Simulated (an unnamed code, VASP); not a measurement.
# LaB3N4 in VASP and in the unnamed code

The input INCAR:

```
  PREC = Accurate
  ENCUT = 520
  EDIFF = 1E-6
  ISMEAR = -1
  SIGMA = 0.02
  LREAL = False
  LASPH = True
  NELM = 100
  ALGO = Normal
  ISIF = 2
  LWAVE = False
  LCHARG = False
  GGA = PE
  NBANDS = 30
```

The input KPOINTS:

```
Automatic mesh
0
Gamma
  6 10 4
```

POSCAR

```
LaB3N4
1.0
    4.5124492546      0.0000000000     -0.0279558266
    0.0000000000      2.6682447274      0.0000000000
   -0.0310698383      0.0000000000      6.4144270876
B La N
3 1 4
Direct
    0.0510894574      0.0000000000      0.7636957699
   -0.1162179358      0.5000000000      0.1669419575
    0.5656316796      0.5000000000      0.8432917972
    0.4623269291      0.0000000000      0.3957827563
    0.7298331354      0.0000000000      0.7620474090
    0.5852960986      0.5000000000      0.0798774893
    0.2224220133      0.5000000000      0.7545900109
   -0.0003813776      0.0000000000      0.2337728098
```

Input for the unnamed code:

```yaml
crystal:
  lattice:
    - [4.5124492546, 0.0, -0.0279558266]
    - [0.0, 2.6682447274, 0.0]
    - [-0.0310698383, 0.0, 6.4144270876]
  atoms:
    - { symbol: B, position: [0.0510894574, 0.0, 0.7636957699] }
    - { symbol: B, position: [-0.1162179358, 0.5, 0.1669419575] }
    - { symbol: B, position: [0.5656316796, 0.5, 0.8432917972] }
    - { symbol: La, position: [0.4623269291, 0.0, 0.3957827563] }
    - { symbol: "N", position: [0.7298331354, 0.0, 0.762047409] }
    - { symbol: "N", position: [0.5852960986, 0.5, 0.0798774893] }
    - { symbol: "N", position: [0.2224220133, 0.5, 0.7545900109] }
    - { symbol: "N", position: [-0.0003813776, 0.0, 0.2337728098] }
kpoints:
  mp_grid: { grid: [6, 10, 4] }
  band_path:
    path:
      - [0.0, 0.0, 0.0]
      - [1.09336778798e-35, 0.5, 5.183653195499e-18]
      - [-2.995529558314e-19, 0.5, 0.5]
      - [-2.34631397321e-20, 5.290287201708e-35, 0.5]
      - [0.0, 0.0, 0.0]
      - [-0.5, -8.80125816625e-20, 0.5]
      - [-0.5, 0.5, 0.5]
      - [1.09336778798e-35, 0.5, 5.183653195499e-18]
      - [-0.5, 0.5, -3.408267526964e-17]
      - [-0.5, -8.80125816625e-20, -3.950001042313e-17]
      - [0.0, 0.0, 0.0]
    npoints: 10
hamiltonian:
  xc: pbe
scf:
  occupations: { method: fermi_dirac, width: 0.02 }
  n_extra_bands: 6
output:
  forces: true
  stress: true
  eigenvalues: true
```

Alike in both runs: task single point; functional PBE; k mesh 6 × 10 × 4; occupations fermi-dirac, width 0.02 eV; no spin polarisation.

|  | VASP | unnamed code |
| --- | --- | --- |
| version | VASP 6.6.1 | unnamed code |
| potentials or method | VASP PAW PBE potentials, release 64 (B, La, N) | plane waves, PAW |
| plane-wave cutoff (eV) | 520 | 420 |
| valence electrons in the cell | 40 | 40 |

VASP gave:

| Quantity | Value |
| --- | --- |
| pressure (GPa) | 2.2 |
| traceless stress, the component that is largest in VASP (GPa) | -1.89 |
| rms of the force components (eV/Å) | 0.155 |

Task: Which values does the unnamed code return?

Result: Pressure (GPa): 2.3; traceless stress, the component that is largest in VASP (GPa): -1.90; rms of the force components (eV/Å): 0.149.

Atom by atom the forces differ by 0.011 eV/Å (rms over components).

Neither program's run includes spin-orbit coupling.

How long it took:

- unnamed code: 9.9 s of wall time on 4 threads of an Arm Neoverse V2, started by `dft run input.yaml --threads 4 --pin off --max-ram 6451MiB --backend cpu --events-out ev --progress --plain --runs-dir out`.

Each time is that of a single run on a shared host, so it is rough. A time includes anything else that the run computed. The unnamed code was a development build. These times show the scale of the cost.
